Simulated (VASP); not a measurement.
# Er4Se (Pm-3m) in VASP: further runs

Runs on Er4Se. Level: PBE. Tasks: single point, relaxation of cell and atoms.

All numbers are computed with VASP 6.6.1; they aren't measurements. Logs are shortened: lines on timing, memory, paths and dates and some standing lists are left out, and cuts for length are marked.

## Step 1: The cell of the first run

The structure is cubic, space group Pm-3m (No. 221). Conventional cell: a = 5.517 Å, b = 5.517 Å, c = 5.517 Å, α = 90.00°, β = 90.00°, γ = 90.00°. Within 3.6 Å of Er (site symmetry m-3m) lie 6 Er at 2.76 Å. Er (site symmetry 4/mmm) has 2 Er at 2.76 Å within 3.6 Å. Within 5.1 Å of Se (site symmetry m-3m) lie 20 Er at 3.90 to 4.78 Å.

The cell was generated, and may not be a known phase.

## Step 2: Single point, PBE

INCAR reads:

```
PREC = Accurate
ENCUT = 500
EDIFF = 1E-6
ISMEAR = 0
SIGMA = 0.1
LREAL = F
LASPH = T
NELM = 200
ALGO = Normal
ISIF = 2
LWAVE = F
LCHARG = F
GGA = PE
NBANDS = 29
GGA_COMPAT = F
LMAXMIX = 6
```

KPOINTS reads:

```
Automatic mesh
0
Gamma
  8 8 8
```

POSCAR reads:

```
Er4Se
1.0
    5.5167962809      0.0000000000      0.0000000000
    0.0000000000      5.5167962809      0.0000000000
    0.0000000000      0.0000000000      5.5167962809
Er Se
4 1
Direct
    0.5000000000      0.5000000000      0.5000000000
    0.0000000000      0.5000000000      0.5000000000
    0.5000000000      0.0000000000      0.5000000000
    0.5000000000      0.5000000000      0.0000000000
    0.0000000000      0.0000000000      0.0000000000
```

Potentials or basis: VASP PAW PBE potentials, release 64 (Er_3, Se), 4f in core.

Started as:

```
$ cat potpaw_PBE.64/Er_3/POTCAR potpaw_PBE.64/Se/POTCAR > POTCAR
$ mpirun -np 1 vasp_std > vasp.out
```

OUTCAR:

```text
PREC = Accurate
   ENCUT = 500
   EDIFF = 1E-6
   ISMEAR = 0
   LREAL = F
   LASPH = T
   NELM = 200
   ISIF = 2
   GGA = PE

 ion  position               nearest neighbor table
   1  0.500  0.500  0.500-   2 2.76   3 2.76   4 2.76   4 2.76   3 2.76   2 2.76
   2  0.000  0.500  0.500-   1 2.76   1 2.76
   3  0.500  0.000  0.500-   1 2.76   1 2.76
   4  0.500  0.500  0.000-   1 2.76   1 2.76
   5  0.000  0.000  0.000-

  LATTYP: Found a simple cubic cell.
 ALAT       =     5.5167962809

  Lattice vectors:

 A1 = (   5.5167962809,   0.0000000000,   0.0000000000)
 A2 = (   0.0000000000,   5.5167962809,   0.0000000000)
 A3 = (   0.0000000000,   0.0000000000,   5.5167962809)

Analysis of symmetry for initial positions (statically):
=====================================================================
 Subroutine PRICEL returns:
 Original cell was already a primitive cell.

 Routine SETGRP: Setting up the symmetry group for a
 simple cubic supercell.

 Subroutine GETGRP returns: Found 48 space group operations
 (whereof 48 operations were pure point group operations)
 out of a pool of 48 trial point group operations.

The static configuration has the point symmetry O_h .

Analysis of symmetry for dynamics (positions and initial velocities):
=====================================================================
 Subroutine PRICEL returns:
 Original cell was already a primitive cell.

 Routine SETGRP: Setting up the symmetry group for a
 simple cubic supercell.

 Subroutine GETGRP returns: Found 48 space group operations
 (whereof 48 operations were pure point group operations)
 out of a pool of 48 trial point group operations.

The dynamic configuration has the point symmetry O_h .

 Subroutine INISYM returns: Found 48 space group operations
 (whereof 48 operations are pure point group operations),
 and found     1 'primitive' translations

----------------------------------------------------------------------------------------

                                     Primitive cell

  volume of cell :     167.9039

  direct lattice vectors                    reciprocal lattice vectors
     5.516796281  0.000000000  0.000000000     0.181264623  0.000000000  0.000000000
     0.000000000  5.516796281  0.000000000     0.000000000  0.181264623  0.000000000
     0.000000000  0.000000000  5.516796281     0.000000000  0.000000000  0.181264623

  length of vectors
     5.516796281  5.516796281  5.516796281     0.181264623  0.181264623  0.181264623

  position of ions in fractional coordinates (direct lattice)
     0.500000000  0.500000000  0.500000000
     0.000000000  0.500000000  0.500000000
     0.500000000  0.000000000  0.500000000
     0.500000000  0.500000000  0.000000000
     0.000000000  0.000000000  0.000000000

  ion indices of the primitive-cell ions
   primitive index   ion index
                 1           1
                 2           2
                 3           3
                 4           4
                 5           5

----------------------------------------------------------------------------------------

 KPOINTS: Automatic mesh

Automatic generation of k-mesh.
 Grid dimensions read from file:
 generate k-points for:    8    8    8

 Generating k-lattice:

  Cartesian coordinates                     Fractional coordinates (reciprocal lattice)
     0.022658078  0.000000000  0.000000000     0.125000000  0.000000000  0.000000000
     0.000000000  0.022658078  0.000000000     0.000000000  0.125000000  0.000000000
     0.000000000  0.000000000  0.022658078     0.000000000  0.000000000  0.125000000

  Length of vectors
     0.022658078  0.022658078  0.022658078

  Shift w.r.t. Gamma in fractional coordinates (k-lattice)
     0.000000000  0.000000000  0.000000000

 Subroutine IBZKPT returns following result:
 ===========================================

 Found     35 irreducible k-points:

 Following reciprocal coordinates:
            Coordinates               Weight
  0.000000  0.000000  0.000000      1.000000
  0.125000  0.000000  0.000000      6.000000
  0.250000  0.000000  0.000000      6.000000
  0.375000  0.000000  0.000000      6.000000
  0.500000  0.000000  0.000000      3.000000
  0.125000  0.125000  0.000000     12.000000
[... 16 lines left out ...]
  0.375000  0.375000  0.125000     24.000000
  0.500000  0.375000  0.125000     24.000000
 [... further k-points ...]
   k-points           NKPTS =     35   k-points in BZ     NKDIM =     35   number of bands    NBANDS=     29
   number of dos      NEDOS =    301   number of ions     NIONS =      5
   total plane-waves  NPLWV =  64000
   dimension x,y,z NGX =    40 NGY =   40 NGZ =   40
   dimension x,y,z NGXF=    80 NGYF=   80 NGZF=   80
   ions per type =               4   1
   NGX,Y,Z   is equivalent  to a cutoff of  12.05, 12.05, 12.05 a.u.
   NGXF,Y,Z  is equivalent  to a cutoff of  24.11, 24.11, 24.11 a.u.
 SYSTEM =  unknown system
[... 42 lines left out ...]
  energy-cutoff  :      500.00
  volume of cell :      167.90
 maximum number of plane-waves:      4337
   NGX = 21   NGY = 21   NGZ = 21

 number of electron      41.9999987 magnetization

 Free energy of the ion-electron system (eV)
  ---------------------------------------------------
  ext. energy  EPLUGINS =         0.00000000
  ---------------------------------------------------
  free energy    TOTEN  =       -17.57865973 eV

  energy without entropy =      -17.55781207  energy(sigma->0) =      -17.56823590

 E-fermi :   2.2116     XC(G=0):  -9.0369

 val. band max:        2.1991723786   @ k =   0.5000   0.3750   0.1250
 cond. band min:       2.2119016038   @ k =   0.5000   0.2500   0.0000
 fundamental gap:      0.0127292252
 Fermi energy:         2.2116326834

 k-point     1 :       0.0000    0.0000    0.0000
  band No.  band energies     occupation
      1     -23.6639      2.00000
      2     -23.6639      2.00000
      3     -23.6639      2.00000
      4     -23.0293      2.00000
      5     -23.0293      2.00000
      6     -23.0293      2.00000
[... 21 lines left out ...]
     28       4.7297      0.00000
     29       5.5632      0.00000

 k-point     2 :       0.1250    0.0000    0.0000
  band No.  band energies     occupation
      1     -23.6614      2.00000
      2     -23.6614      2.00000
      3     -23.6041      2.00000
      4     -23.0303      2.00000
      5     -23.0303      2.00000
      6     -23.0295      2.00000
[... 21 lines left out ...]
     28       4.7718      0.00000
     29       5.2060      0.00000

 k-point     3 :       0.2500    0.0000    0.0000
  band No.  band energies     occupation
      1     -23.6552      2.00000
      2     -23.6552      2.00000
      3     -23.4422      2.00000
      4     -23.0338      2.00000
      5     -23.0338      2.00000
      6     -23.0299      2.00000
[... 21 lines left out ...]
     28       4.4465      0.00000
     29       4.7354      0.00000

 k-point     4 :       0.3750    0.0000    0.0000
  band No.  band energies     occupation
      1     -23.6490      2.00000
      2     -23.6490      2.00000
      3     -23.2384      2.00000
      4     -23.0399      2.00000
      5     -23.0384      2.00000
      6     -23.0384      2.00000
[... 21 lines left out ...]
     28       4.2621      0.00000
     29       4.6296      0.00000

 k-point     5 :       0.5000    0.0000    0.0000
  band No.  band energies     occupation
      1     -23.6463      2.00000
      2     -23.6463      2.00000
      3     -23.1036      2.00000
      4     -23.0804      2.00000
      5     -23.0405      2.00000
      6     -23.0405      2.00000
[... 21 lines left out ...]
     28       4.1922      0.00000
     29       4.4913      0.00000
[... 510 lines left out ...]
     28       4.3948      0.00000
     29       4.8066      0.00000

 k-point    22 :       0.5000    0.2500    0.1250
  band No.  band energies     occupation
      1     -23.5780      2.00000
      2     -23.4221      2.00000
      3     -23.1019      2.00000
      4     -23.0914      2.00000
      5     -23.0668      2.00000
      6     -23.0465      2.00000
[... 21 lines left out ...]
     28       4.6118      0.00000
     29       4.7182      0.00000

 k-point    23 :       0.3750    0.3750    0.1250
  band No.  band energies     occupation
      1     -23.5742      2.00000
      2     -23.2506      2.00000
      3     -23.1922      2.00000
      4     -23.0900      2.00000
      5     -23.0586      2.00000
      6     -23.0551      2.00000
[... 21 lines left out ...]
     28       4.4407      0.00000
     29       4.6029      0.00000

 k-point    24 :       0.5000    0.3750    0.1250
  band No.  band energies     occupation
      1     -23.5714      2.00000
      2     -23.2277      2.00000
      3     -23.0974      2.00000
      4     -23.0961      2.00000
      5     -23.0695      2.00000
      6     -23.0550      2.00000
[... 21 lines left out ...]
     28       4.5662      0.00000
     29       4.9564      0.00000

 [... further k-points ...]
[... 5 lines left out ...]
  --------------------------------------------------------------------------------------
  -------------------------------------------------------------------------------------
  Total        0.4757249      0.4757249      0.4757249      0.0000000      0.0000000      0.0000000
  in kB        4.5394754      4.5394754      4.5394754      0.0000000      0.0000000      0.0000000
  external PRESSURE =       4.5394754 kB  Pullay stress =       0.0000000 kB

 VOLUME and BASIS-vectors are now :
 -----------------------------------------------------------------------------
  energy-cutoff  :      500.00
  volume of cell :      167.90
      direct lattice vectors                 reciprocal lattice vectors
     5.516796281  0.000000000  0.000000000     0.181264623  0.000000000  0.000000000
     0.000000000  5.516796281  0.000000000     0.000000000  0.181264623  0.000000000
     0.000000000  0.000000000  5.516796281     0.000000000  0.000000000  0.181264623

 POSITION                                       TOTAL-FORCE (eV/Angst)
 -----------------------------------------------------------------------------------
      2.75840      2.75840      2.75840         0.000000      0.000000      0.000000
      0.00000      2.75840      2.75840         0.000000      0.000000      0.000000
      2.75840      0.00000      2.75840         0.000000      0.000000      0.000000
      2.75840      2.75840      0.00000         0.000000      0.000000      0.000000
      0.00000      0.00000      0.00000         0.000000      0.000000      0.000000
 -----------------------------------------------------------------------------------
    total drift:                               -0.000000     -0.000000     -0.000000

  FREE ENERGIE OF THE ION-ELECTRON SYSTEM (eV)
  ---------------------------------------------------
  free  energy   TOTEN  =       -17.5786597339 eV

  energy  without entropy=      -17.5578120726  energy(sigma->0) =      -17.56823590
```

Run time: 69 s. Hardware: 1 thread of Intel Xeon 6975P-C (Granite Rapids), shared host; peak memory 0.32 GiB.

Results:

```
Free energy            : -17.5787 eV
Pressure               : 0.5 GPa
Band gap on the k mesh : zero (bands 21 and 22 overlap by 1.83 eV)
```

Levels at points of the mesh, in eV from the Fermi level:
```csv
k point,band 19,band 20,band 21,band 22,band 23,band 24
"(0.00, 0.00, 0.00)",-1.67,-1.67,-1.08,-1.08,0.06,0.23
"(0.50, 0.00, 0.00)",-1.09,-0.65,-0.23,-0.23,0.76,0.92
"(0.50, 0.50, 0.00)",-0.69,0.07,0.27,0.27,0.47,0.78
"(0.50, 0.50, 0.50)",-1.25,0.36,0.75,1.39,1.39,1.39
```

Caveat: spin-orbit coupling is left out, which moves the levels of the heavy elements; the 4f electrons are frozen in the core, so they carry no moment and show no levels; the run has no spin polarisation.

## Step 3: Single point, PBE

This run uses another cell than the first one: it holds 10 atoms, not 5.

INCAR reads:

```
SYSTEM = Er4Se
PREC     = Accurate       ! precision mode
ENCUT    = 500            ! plane-wave cutoff, eV
EDIFF    = 1E-6           ! SCF threshold, eV
ISMEAR   = 0              ! smearing method
SIGMA    = 0.2            ! smearing width, eV
LREAL    = .FALSE.        ! projectors in reciprocal space
LASPH    = .TRUE.         ! aspherical terms in the spheres
NELM     = 200            ! most SCF steps
ALGO     = Normal         ! electronic algorithm
ISIF     = 2              ! what is computed and relaxed
LWAVE    = .FALSE.        ! write WAVECAR
LCHARG   = .FALSE.        ! write CHGCAR
GGA      = PE             ! functional
NBANDS   = 53             ! bands
GGA_COMPAT= .FALSE.      
LMAXMIX  = 6              ! l up to which the mixer works
```

KPOINTS reads:

```
Automatic mesh
0
G
  4 4 2
  0 0 0
```

POSCAR reads:

```
Er4Se
1.0
    0.0000000000      5.5167962809      0.0000000000
    0.0000000000      0.0000000000      5.5167962809
   11.0335925619      0.0000000000      0.0000000000
Er Se
8 2
Direct
    0.5000000000      0.5000000000      0.2500000000
    0.5000000000      0.5000000000      0.7500000000
    0.5000000000      0.5000000000      0.5000000000
    0.5000000000      0.5000000000      1.0000000000
    0.0000000000      0.5000000000      0.2500000000
    0.0000000000      0.5000000000      0.7500000000
    0.5000000000      1.0000000000      0.2500000000
    0.5000000000      0.0000000000      0.7500000000
    0.0000000000      0.0000000000      0.0000000000
    1.0000000000      0.0000000000      0.5000000000
```

Potentials or basis: VASP PAW PBE potentials, release 64 (Er_3, Se), 4f in core.

Started as:

```
$ cat potpaw_PBE.64/Er_3/POTCAR potpaw_PBE.64/Se/POTCAR > POTCAR
$ mpirun -np 1 vasp_std > vasp.out
```

Wall time 2.3 min (1 thread of Intel Xeon 6975P-C (Granite Rapids), shared host); peak memory 0.43 GiB.

The run converged. Its results:

| Property | Result |
| --- | --- |
| Free energy | -35.0960 eV |
| Pressure | 0.9 GPa |
| Band gap on the k mesh | zero (bands 42 and 43 overlap by 1.09 eV) |

Levels at points of the mesh, in eV from the Fermi level:
```csv
k point,band 40,band 41,band 42,band 43,band 44,band 45
"(0.00, 0.00, 0.00)",-1.12,-1.12,-0.69,-0.26,-0.26,0.03
"(0.50, 0.00, 0.00)",-0.26,-0.26,0.04,0.25,0.25,0.44
"(0.50, 0.50, 0.00)",0.25,0.25,0.33,0.44,0.72,0.75
"(0.00, 0.00, 0.50)",-1.12,-0.91,-0.91,-0.76,-0.76,0.35
"(0.50, 0.00, 0.50)",-0.51,-0.22,-0.22,-0.03,-0.03,0.67
"(0.50, 0.50, 0.50)",0.23,0.32,0.32,0.56,0.56,0.56
```

Caveat: spin-orbit coupling is left out, which moves the levels of the heavy elements; the 4f electrons are frozen in the core, so they carry no moment and show no levels; the run has no spin polarisation. Spin polarisation is off, so any magnetic state and its effect on volume and gap are missing.

## Step 4: Relaxation of cell and atoms, PBE

This run uses another cell than the first one, of 33.91 Å³/atom.

INCAR reads:

```
SYSTEM = Er4Se
ALGO     = Normal         ! electronic algorithm
EDIFF    = 1E-7           ! SCF threshold, eV
EDIFFG   = -0.01          ! ionic threshold
ENCUT    = 500            ! plane-wave cutoff, eV
GGA      = PE             ! functional
GGA_COMPAT= .False.      
IBRION   = 2              ! ionic algorithm
ISIF     = 3              ! what is computed and relaxed
ISMEAR   = 0              ! smearing method
LASPH    = .True.         ! aspherical terms in the spheres
LCHARG   = .False.        ! write CHGCAR
LMAXMIX  = 6              ! l up to which the mixer works
LREAL    = .False.        ! projectors in reciprocal space
LWAVE    = .False.        ! write WAVECAR
NELM     = 200            ! most SCF steps
NELMIN   = 4            
NSW      = 100            ! ionic steps
PREC     = Accurate       ! precision mode
SIGMA    = 0.1            ! smearing width, eV
```

KPOINTS reads:

```
k-points
0
Gamma
  8 8 8
  0 0 0
```

POSCAR reads:

```
Er4Se
1.0
    5.5346766389      0.0000000000      0.0000000000
    0.0000000000      5.5346766389      0.0000000000
    0.0000000000      0.0000000000      5.5346766389
Er Se
4 1
Direct
    0.5000000000      0.5000000000      0.5000000000
    0.0000000000      0.5000000000      0.5000000000
    0.5000000000      0.0000000000      0.5000000000
    0.5000000000      0.5000000000      0.0000000000
    0.0000000000      0.0000000000      0.0000000000
```

Started as:

```
$ cat potpaw_PBE.64/Er_3/POTCAR potpaw_PBE.64/Se/POTCAR > POTCAR
$ mpirun -np 1 vasp_std > vasp.out
```

Run time: 1.7 min. Hardware: 1 thread of Intel Xeon 6975P-C (Granite Rapids), shared host; peak memory 0.32 GiB.

The run converged. Its results:

```yaml
Free_energy: -17.5826 eV
Relaxed_volume: 34.10 Å³/atom
Relaxed_cell: a = 5.545 Å, b = 5.545 Å, c = 5.545 Å, α = 90.00°, β = 90.00°, γ = 90.00°
Space_group_after_relaxing_to_0.1_Å: Pm-3m (No. 221)
Energy_gained_by_relaxing: 0.1 meV/atom
Ionic_steps: 2
Pressure_after_relaxing: 0.0 GPa
Band_gap_on_the_k_mesh: zero (bands 21 and 22 overlap by 1.82 eV)
```

The path:
| step | energy change (eV) | largest force (eV/Å) | pressure (GPa) | volume (Å³) |
| --- | --- | --- | --- | --- |
| 1 | 0.0000 | 0.0000 | 0.18 | 169.54 |
| 2 | -0.0006 | 0.0000 | 0.03 | 170.50 |

Final structure:
```
CELL_PARAMETERS angstrom
5.54510 0.00000 0.00000
0.00000 5.54510 0.00000
0.00000 0.00000 5.54510
ATOMIC_POSITIONS crystal
Er 0.50000 0.50000 0.50000
Er 0.00000 0.50000 0.50000
Er 0.50000 0.00000 0.50000
Er 0.50000 0.50000 0.00000
Se 0.00000 0.00000 0.00000
```

Levels at points of the mesh, in eV from the Fermi level:
| k point | band 19 | band 20 | band 21 | band 22 | band 23 | band 24 |
| --- | --- | --- | --- | --- | --- | --- |
| (0.00, 0.00, 0.00) | -1.62 | -1.62 | -1.06 | -1.06 | 0.06 | 0.26 |
| (0.50, 0.00, 0.00) | -1.10 | -0.64 | -0.20 | -0.20 | 0.78 | 0.92 |
| (0.50, 0.50, 0.00) | -0.65 | 0.07 | 0.26 | 0.26 | 0.48 | 0.79 |
| (0.50, 0.50, 0.50) | -1.24 | 0.29 | 0.76 | 1.39 | 1.46 | 1.51 |

Caveat: spin-orbit coupling is left out, which moves the levels of the heavy elements; the 4f electrons are frozen in the core, so they carry no moment and show no levels; the run has no spin polarisation.

## Step 5: Summary

```tsv
task	cell	k mesh	smearing	gap on the mesh (eV)	pressure (GPa)
single point	a = 5.517 Å, 5 atoms, atomic positions A	8 × 8 × 8	gaussian 0.1 eV	none	0.5
single point	a = 5.517, b = 5.517, c = 11.034 Å, 10 atoms, atomic positions B	4 × 4 × 2	gaussian 0.2 eV	none	0.9
relaxation of cell and atoms	relaxed from a = 5.535 Å, 5 atoms, atomic positions A	8 × 8 × 8	gaussian 0.1 eV	none	0.0
```

Alike in all rows: level PBE; potentials or basis VASP PAW PBE potentials, release 64 (Er_3, Se), 4f in core; no spin polarisation; cutoff (eV) 500.

Caveats: spin-orbit coupling is left out, which moves the levels of the heavy elements; the 4f electrons are frozen in the core, so they carry no moment and show no levels; the run has no spin polarisation.

Total energies depend on the potentials used, so only differences within one code and one set of settings carry meaning.

The gap in the log of VASP goes by the Fermi energy; the results here count the filled bands.